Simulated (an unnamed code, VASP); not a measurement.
# Two plane-wave programs on CaF2

```
CELL_PARAMETERS angstrom
0.00000 2.73160 2.73160
2.73160 0.00000 2.73160
2.73160 2.73160 0.00000
ATOMIC_POSITIONS crystal
Ca 0.00000 0.00000 0.00000
F 0.25000 0.25000 0.25000
F 0.75000 0.75000 0.75000
```

Alike in both runs: task relaxation of cell and atoms; functional LDA; k mesh 6 × 6 × 6; occupations gaussian, width 0.02 eV; no spin polarisation.

|  | VASP | unnamed code |
| --- | --- | --- |
| version | VASP 6.6.1 | unnamed code |
| potentials or method | VASP PAW LDA potentials, release 64 (Ca_sv, F), cutoff 600 eV | scalar-relativistic, plane waves, PAW |
| valence electrons in the cell | 24 | 24 |

VASP gave:

- gap on the k mesh at the Fermi level, each at its own relaxed structure (eV): 7.34
- relaxed volume (Å³/atom): 12.64
- relaxed cell length with the largest relative difference (Å): 3.771

Task: Which values does the unnamed code return?

Result: gap on the k mesh at the Fermi level, each at its own relaxed structure (eV): 7.38; relaxed volume (Å³/atom): 12.59; relaxed cell length with the largest relative difference (Å): 3.766.

LDA's correlation is that of Perdew and Zunger in VASP and of Perdew and Wang (1992) in the unnamed code.

Run times:

- unnamed code: 1.6 s of wall time on 4 threads of an AMD EPYC 7R43 (Zen 3), started by `dft run input.yaml --threads 4 --pin off --max-ram 10240MiB --backend cpu --events-out ev --progress --plain --runs-dir out`.

Each run was timed once on a host shared with other jobs, which can slow it. The unnamed code's time covers its whole relaxation, of 7 steps. The unnamed code was a development build. These times show the scale of the cost.
